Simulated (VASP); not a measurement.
# SrCl2 (Fm-3m) in VASP: further runs

SrCl2 is run at these levels: LDA; tasks: single point.

Everything below comes from runs of VASP 6.6.1. Logs are shortened: lines on timing, memory, paths and dates and some standing lists are left out, and cuts for length are marked.

**1. The cell of the first run**

Symmetry: Fm-3m, No. 225, cubic system. The conventional cell has a = 6.793 Å, b = 6.793 Å, c = 6.793 Å, α = 90.00°, β = 90.00°, γ = 90.00°. Sr (site symmetry m-3m) has 8 Cl at 2.94 Å within 3.9 Å. Within 3.9 Å of Cl (site symmetry -43m) lie 4 Sr at 2.94 Å and 6 Cl at 3.40 Å.

**2. Single point, LDA**

The input, INCAR:

```
SYSTEM = SrCl2
PREC = Accurate
ENCUT = 500
EDIFF = 1E-6
ISMEAR = 0
SIGMA = 0.05
LREAL = .FALSE.
LASPH = .TRUE.
NELM = 120
ALGO = Normal
ISIF = 2
LWAVE = .FALSE.
LCHARG = .TRUE.
LELF = .TRUE.
LVHAR = .TRUE.
NBANDS = 19
GGA_COMPAT = .FALSE.
```

The input, KPOINTS:

```
regular mesh
0
G
  4 4 4
  0 0 0
```

The input, POSCAR:

```
SrCl2
1.0
    0.0000000000      3.3964685912      3.3964685912
    3.3964685912      0.0000000000      3.3964685912
    3.3964685912      3.3964685912      0.0000000000
Sr Cl
1 2
Direct
    0.0000000000      0.0000000000      0.0000000000
    0.2500000000      0.2500000000      0.2500000000
    0.7500000000      0.7500000000      0.7500000000
```

Potentials or basis: VASP PAW LDA potentials, release 64 (Sr_sv, Cl).

Run with:

```sh
$ cat potpaw_LDA.64/Sr_sv/POTCAR potpaw_LDA.64/Cl/POTCAR > POTCAR
$ mpirun -np 1 vasp_std > vasp.out
```

OUTCAR:

```text
SYSTEM = SrCl2
   PREC = Accurate
   ENCUT = 500
   EDIFF = 1E-6
   ISMEAR = 0
   LREAL = .FALSE.
   LASPH = .TRUE.
   NELM = 120
   ISIF = 2

 ion  position               nearest neighbor table
   1  0.000  0.000  0.000-   2 2.94   3 2.94   3 2.94   3 2.94   3 2.94   2 2.94   2 2.94   2 2.94

   2  0.250  0.250  0.250-   1 2.94   1 2.94   1 2.94   1 2.94
   3  0.750  0.750  0.750-   1 2.94   1 2.94   1 2.94   1 2.94

  LATTYP: Found a face centered cubic cell.
 ALAT       =     6.7929371824

  Lattice vectors:

 A1 = (   0.0000000000,   3.3964685912,   3.3964685912)
 A2 = (   3.3964685912,   0.0000000000,   3.3964685912)
 A3 = (   3.3964685912,   3.3964685912,   0.0000000000)

Analysis of symmetry for initial positions (statically):
=====================================================================
 Subroutine PRICEL returns:
 Original cell was already a primitive cell.

 Routine SETGRP: Setting up the symmetry group for a
 face centered cubic supercell.

 Subroutine GETGRP returns: Found 48 space group operations
 (whereof 48 operations were pure point group operations)
 out of a pool of 48 trial point group operations.

The static configuration has the point symmetry O_h .

Analysis of symmetry for dynamics (positions and initial velocities):
=====================================================================
 Subroutine PRICEL returns:
 Original cell was already a primitive cell.

 Routine SETGRP: Setting up the symmetry group for a
 face centered cubic supercell.

 Subroutine GETGRP returns: Found 48 space group operations
 (whereof 48 operations were pure point group operations)
 out of a pool of 48 trial point group operations.

The dynamic configuration has the point symmetry O_h .

 Subroutine INISYM returns: Found 48 space group operations
 (whereof 48 operations are pure point group operations),
 and found     1 'primitive' translations

----------------------------------------------------------------------------------------

                                     Primitive cell

  volume of cell :      78.3633

  direct lattice vectors                    reciprocal lattice vectors
     0.000000000  3.396468591  3.396468591    -0.147211725  0.147211725  0.147211725
     3.396468591  0.000000000  3.396468591     0.147211725 -0.147211725  0.147211725
     3.396468591  3.396468591  0.000000000     0.147211725  0.147211725 -0.147211725

  length of vectors
     4.803331946  4.803331946  4.803331946     0.254978187  0.254978187  0.254978187

  position of ions in fractional coordinates (direct lattice)
     0.000000000  0.000000000  0.000000000
     0.250000000  0.250000000  0.250000000
     0.750000000  0.750000000  0.750000000

  ion indices of the primitive-cell ions
   primitive index   ion index
                 1           1
                 2           2
                 3           3

----------------------------------------------------------------------------------------

 KPOINTS: regular mesh

Automatic generation of k-mesh.
 Grid dimensions read from file:
 generate k-points for:    4    4    4

 Generating k-lattice:

  Cartesian coordinates                     Fractional coordinates (reciprocal lattice)
    -0.036802931  0.036802931  0.036802931     0.250000000  0.000000000  0.000000000
     0.036802931 -0.036802931  0.036802931     0.000000000  0.250000000  0.000000000
     0.036802931  0.036802931 -0.036802931     0.000000000  0.000000000  0.250000000

  Length of vectors
     0.063744547  0.063744547  0.063744547

  Shift w.r.t. Gamma in fractional coordinates (k-lattice)
     0.000000000  0.000000000  0.000000000

 Subroutine IBZKPT returns following result:
 ===========================================

 Found      8 irreducible k-points:

 Following reciprocal coordinates:
            Coordinates               Weight
  0.000000  0.000000  0.000000      1.000000
  0.250000  0.000000  0.000000      8.000000
  0.500000  0.000000  0.000000      4.000000
  0.250000  0.250000  0.000000      6.000000
  0.500000  0.250000  0.000000     24.000000
 -0.250000  0.250000  0.000000     12.000000
  0.500000  0.500000  0.000000      3.000000
 -0.250000  0.500000  0.250000      6.000000
   k-points           NKPTS =      8   k-points in BZ     NKDIM =      8   number of bands    NBANDS=     19
   number of dos      NEDOS =    301   number of ions     NIONS =      3
   total plane-waves  NPLWV =  46656
   dimension x,y,z NGX =    36 NGY =   36 NGZ =   36
   dimension x,y,z NGXF=    72 NGYF=   72 NGZF=   72
   ions per type =               1   2
   NGX,Y,Z   is equivalent  to a cutoff of  12.46, 12.46, 12.46 a.u.
   NGXF,Y,Z  is equivalent  to a cutoff of  24.92, 24.92, 24.92 a.u.
 SYSTEM =  SrCl2
   PREC   = accura    normal or accurate (medium, high low for compatibility)
   ISTART =      0    job   : 0-new  1-cont  2-samecut
   ICHARG =      2    charge: 1-file 2-atom 10-const
   ISPIN  =      1    spin polarized calculation?
   LNONCOLLINEAR =      F non collinear calculations
   LSORBIT =      F    spin-orbit coupling
   LASPH  =      T    aspherical Exc in radial PAW
   ENCUT  =  500.0 eV  36.75 Ry    6.06 a.u.   8.76  8.76  8.76*2*pi/ulx,y,z
   NELM   =    120;   NELMIN=  2; NELMDL= -5     # of ELM steps
   EDIFF  = 0.1E-05   stopping-criterion for ELM
   LREAL  =      F    real-space projection
   EDIFFG = 0.1E-04   stopping-criterion for IOM
   NSW    =      0    number of steps for IOM
   IBRION =     -1    ionic relax: 0-MD 1-quasi-New 2-CG
   NFREE  =      0    steps in history (QN), initial steepest desc. (CG)
   ISIF   =      2    stress and relaxation
   ISYM   =      2    0-nonsym 1-usesym 2-fastsym
   POTIM  = 0.5000    time-step for ionic-motion
   TEBEG  =    0.0;   TEEND  =   0.0 temperature during run
   PSTRESS=    0.0 pullay stress
   NELECT =      24.0000    total number of electrons
   NUPDOWN=      -1.0000    fix difference up-down
   EMIN   =  10.00;   EMAX   =-10.00  energy-range for DOS
   EFERMI =   0.00;   METHOD = LEGACY
   ISMEAR =     0;   SIGMA  =   0.05  broadening in eV -4-tet -1-fermi 0-gaus
   EFERMI_NEDOS =   21; number of points for ismear=-14 and -15
   IALGO  =     38    algorithm
   IMIX   =      4    mixing-type and parameters
     AMIX     =   0.40;   BMIX     =  1.00
     AMIX_MAG =   1.60;   BMIX_MAG =  1.00
  volume/ion in A,a.u.               =      26.12       176.27
  Fermi-wavevector in a.u.,A,eV,Ry     =   1.103505  2.085322 16.568132  1.217723
  Thomas-Fermi vector in A             =   2.239964
   LORBIT       =      0    0 simple, 1 ext, 2 COOP (PROOUT), +10 PAW based schemes
   GGA     = CA    functional components
   LHFCALC =     F    Hartree Fock is set to
   AEXX    =    0.0000 exact exchange contribution
   IVDW    =     0    specifies the selected vdW correction
   LEPSILON=     F    determine dielectric tensor
   LRPA    =     F    only Hartree local field effects (RPA)
 non-spin polarized calculation
 Gauss-broadening in eV      SIGMA  =   0.05
  energy-cutoff  :      500.00
  volume of cell :       78.36
 maximum number of plane-waves:      2012
   NGX = 17   NGY = 17   NGZ = 17

 number of electron      23.9999997 magnetization

 Free energy of the ion-electron system (eV)
  ---------------------------------------------------
  ext. energy  EPLUGINS =         0.00000000
  ---------------------------------------------------
  free energy    TOTEN  =       -14.07685875 eV

  energy without entropy =      -14.07685875  energy(sigma->0) =      -14.07685875

 E-fermi :   0.8311     XC(G=0):  -9.1432

 val. band max:        0.5240068199   @ k =   0.5000   0.5000   0.0000
 cond. band min:       5.6154653752   @ k =   0.5000   0.5000   0.0000
 fundamental gap:      5.0914585554
 Fermi energy:         0.8310915881

 k-point     1 :       0.0000    0.0000    0.0000
  band No.  band energies     occupation
      1     -31.9368      2.00000
      2     -14.0787      2.00000
      3     -14.0787      2.00000
      4     -14.0787      2.00000
      5     -12.9804      2.00000
      6     -11.9168      2.00000
[... 11 lines left out ...]
     18       9.3611      0.00000
     19      10.1966      0.00000

 k-point     2 :       0.2500    0.0000    0.0000
  band No.  band energies     occupation
      1     -31.9339      2.00000
      2     -14.3732      2.00000
      3     -14.0898      2.00000
      4     -14.0898      2.00000
      5     -12.5672      2.00000
      6     -12.0221      2.00000
[... 11 lines left out ...]
     18       9.2266      0.00000
     19      10.3339      0.00000

 k-point     3 :       0.5000    0.0000    0.0000
  band No.  band energies     occupation
      1     -31.9310      2.00000
      2     -14.5557      2.00000
      3     -14.1008      2.00000
      4     -14.1008      2.00000
      5     -12.4923      2.00000
      6     -11.8781      2.00000
[... 11 lines left out ...]
     18       9.3536      0.00000
     19       9.5320      0.00000

 k-point     4 :       0.2500    0.2500    0.0000
  band No.  band energies     occupation
      1     -31.9330      2.00000
      2     -14.4363      2.00000
      3     -14.1054      2.00000
      4     -14.1054      2.00000
      5     -12.3699      2.00000
      6     -12.1200      2.00000
[... 11 lines left out ...]
     18       9.2356      0.00000
     19       9.6231      0.00000

 k-point     5 :       0.5000    0.2500    0.0000
  band No.  band energies     occupation
      1     -31.9301      2.00000
      2     -14.5254      2.00000
      3     -14.2390      2.00000
      4     -14.1165      2.00000
      5     -12.2310      2.00000
      6     -11.9971      2.00000
[... 11 lines left out ...]
     18       9.5945      0.00000
     19      10.2945      0.00000

 k-point     6 :      -0.2500    0.2500    0.0000
  band No.  band energies     occupation
      1     -31.9310      2.00000
      2     -14.4438      2.00000
      3     -14.2704      2.00000
      4     -14.1009      2.00000
      5     -12.2236      2.00000
      6     -12.0838      2.00000
[... 11 lines left out ...]
     18       9.2463      0.00000
     19      10.4946      0.00000

 k-point     7 :       0.5000    0.5000    0.0000
  band No.  band energies     occupation
      1     -31.9291      2.00000
      2     -14.6530      2.00000
      3     -14.1321      2.00000
      4     -14.1321      2.00000
      5     -12.3059      2.00000
      6     -11.8679      2.00000
[... 11 lines left out ...]
     18       9.2050      0.00000
     19      10.5242      0.00000

 k-point     8 :      -0.2500    0.5000    0.2500
  band No.  band energies     occupation
      1     -31.9292      2.00000
      2     -14.4211      2.00000
      3     -14.4211      2.00000
      4     -14.1329      2.00000
      5     -12.0576      2.00000
      6     -12.0576      2.00000
[... 11 lines left out ...]
     18      10.2613      0.00000
     19      11.1340      0.00000

------------------------ aborting loop because EDIFF is reached ----------------------------------------

  FORCE on cell =-STRESS in cart. coord.  units (eV):
  Direction    XX          YY          ZZ          XY          YZ          ZX
  --------------------------------------------------------------------------------------
  -------------------------------------------------------------------------------------
  Total        0.1485661      0.1485661      0.1485661     -0.0000000     -0.0000000      0.0000000
  in kB        3.0375095      3.0375095      3.0375095     -0.0000000     -0.0000000      0.0000000
  external PRESSURE =       3.0375095 kB  Pullay stress =       0.0000000 kB

 VOLUME and BASIS-vectors are now :
 -----------------------------------------------------------------------------
  energy-cutoff  :      500.00
  volume of cell :       78.36
      direct lattice vectors                 reciprocal lattice vectors
     0.000000000  3.396468591  3.396468591    -0.147211725  0.147211725  0.147211725
     3.396468591  0.000000000  3.396468591     0.147211725 -0.147211725  0.147211725
     3.396468591  3.396468591  0.000000000     0.147211725  0.147211725 -0.147211725

 POSITION                                       TOTAL-FORCE (eV/Angst)
 -----------------------------------------------------------------------------------
      0.00000      0.00000      0.00000         0.000000      0.000000      0.000000
      1.69823      1.69823      1.69823         0.000000     -0.000000      0.000000
      5.09470      5.09470      5.09470        -0.000000     -0.000000     -0.000000
 -----------------------------------------------------------------------------------
    total drift:                                0.000000      0.000000      0.000000

  FREE ENERGIE OF THE ION-ELECTRON SYSTEM (eV)
  ---------------------------------------------------
  free  energy   TOTEN  =       -14.0768587475 eV

  energy  without entropy=      -14.0768587475  energy(sigma->0) =      -14.07685875
```

It took 23 s on 1 thread of Intel Xeon 8259CL, shared host; peak memory 0.17 GiB.

What came out:

```
Free energy            : -14.0769 eV
Pressure               : 0.3 GPa
Band gap on the k mesh : 5.09 eV, direct
```

**3. Single point, LDA**

This run uses another cell than the first one, of 29.98 Å³/atom, 1.148 times its volume.

The input, INCAR:

```
SYSTEM = SrCl2
PREC     = Accurate       ! precision mode
ENCUT    = 500            ! plane-wave cutoff, eV
EDIFF    = 1E-6           ! SCF threshold, eV
ISMEAR   = 0              ! smearing method
SIGMA    = 0.05           ! smearing width, eV
LREAL    = .False.        ! projectors in reciprocal space
LASPH    = .True.         ! aspherical terms in the spheres
NELM     = 120            ! most SCF steps
ALGO     = Normal         ! electronic algorithm
ISIF     = 2              ! what is computed and relaxed
LWAVE    = .False.        ! write WAVECAR
LCHARG   = .True.         ! write CHGCAR
GGA      = CA             ! functional
LELF     = .True.         ! ELF
LVHAR    = .True.       
NBANDS   = 19             ! bands
GGA_COMPAT= .False.
```

The input, KPOINTS:

```
Automatic mesh
0
Gamma
  4 4 4
  0 0 0
```

The input, POSCAR:

```
SrCl2
1.0
    0.0000000000      3.5561312480      3.5561312480
    3.5561312480      0.0000000000      3.5561312480
    3.5561312480      3.5561312480      0.0000000000
Sr Cl
1 2
Direct
    0.0000000000      0.0000000000      0.0000000000
    0.2500000000      0.2500000000      0.2500000000
    0.7500000000      0.7500000000      0.7500000000
```

Potentials or basis: VASP PAW LDA potentials, release 64 (Sr_sv, Cl).

Run with:

```sh
$ cat potpaw_LDA.64/Sr_sv/POTCAR potpaw_LDA.64/Cl/POTCAR > POTCAR
$ mpirun -np 1 vasp_std > vasp.out
```

OUTCAR:

```text
SYSTEM = SrCl2
   PREC = Accurate
   ENCUT = 500
   EDIFF = 1E-6
   ISMEAR = 0
   LREAL = .False.
   LASPH = .True.
   NELM = 120
   ISIF = 2
   GGA = CA

 ion  position               nearest neighbor table
   1  0.000  0.000  0.000-   3 3.08   3 3.08   3 3.08   2 3.08   3 3.08   2 3.08   2 3.08   2 3.08

   2  0.250  0.250  0.250-   1 3.08   1 3.08   1 3.08   1 3.08
   3  0.750  0.750  0.750-   1 3.08   1 3.08   1 3.08   1 3.08

  LATTYP: Found a face centered cubic cell.
 ALAT       =     7.1122624960

  Lattice vectors:

[... 348 lines left out ...]

  FORCE on cell =-STRESS in cart. coord.  units (eV):
  Direction    XX          YY          ZZ          XY          YZ          ZX
  --------------------------------------------------------------------------------------
  -------------------------------------------------------------------------------------
  Total       -2.4161347     -2.4161347     -2.4161347      0.0000000     -0.0000000      0.0000000
  in kB      -43.0396150    -43.0396150    -43.0396150      0.0000000     -0.0000000      0.0000000
  external PRESSURE =     -43.0396150 kB  Pullay stress =       0.0000000 kB

 VOLUME and BASIS-vectors are now :
 -----------------------------------------------------------------------------
  energy-cutoff  :      500.00
  volume of cell :       89.94
      direct lattice vectors                 reciprocal lattice vectors
     0.000000000  3.556131248  3.556131248    -0.140602235  0.140602235  0.140602235
     3.556131248  0.000000000  3.556131248     0.140602235 -0.140602235  0.140602235
     3.556131248  3.556131248  0.000000000     0.140602235  0.140602235 -0.140602235

 POSITION                                       TOTAL-FORCE (eV/Angst)
 -----------------------------------------------------------------------------------
      0.00000      0.00000      0.00000         0.000000      0.000000      0.000000
      1.77807      1.77807      1.77807         0.000000      0.000000      0.000000
      5.33420      5.33420      5.33420        -0.000000     -0.000000     -0.000000
 -----------------------------------------------------------------------------------
    total drift:                               -0.000000     -0.000000      0.000000

  FREE ENERGIE OF THE ION-ELECTRON SYSTEM (eV)
  ---------------------------------------------------
  free  energy   TOTEN  =       -13.9147625297 eV

  energy  without entropy=      -13.9147625297  energy(sigma->0) =      -13.91476253
```

stdout:

```text
POSCAR found type information on POSCAR SrCl
 POSCAR found :  2 types and       3 ions
 scaLAPACK will be used
 LDA part: xc-table for (Slater(with rela. corr.)+CA(PZ))
 , standard interpolation
 POSCAR, INCAR and KPOINTS ok, starting setup
 FFT: planning ... GRIDC
 FFT: planning ... GRID_SOFT
 FFT: planning ... GRID
 WAVECAR not read
 entering main loop
```

Run time: 32 s. Hardware: 1 thread of Intel Xeon 8259CL, shared host; peak memory 0.19 GiB.

What came out:

```
Free energy            : -13.9148 eV
Pressure               : -4.3 GPa
Band gap on the k mesh : 4.67 eV, indirect (least direct gap 5.00 eV)
```
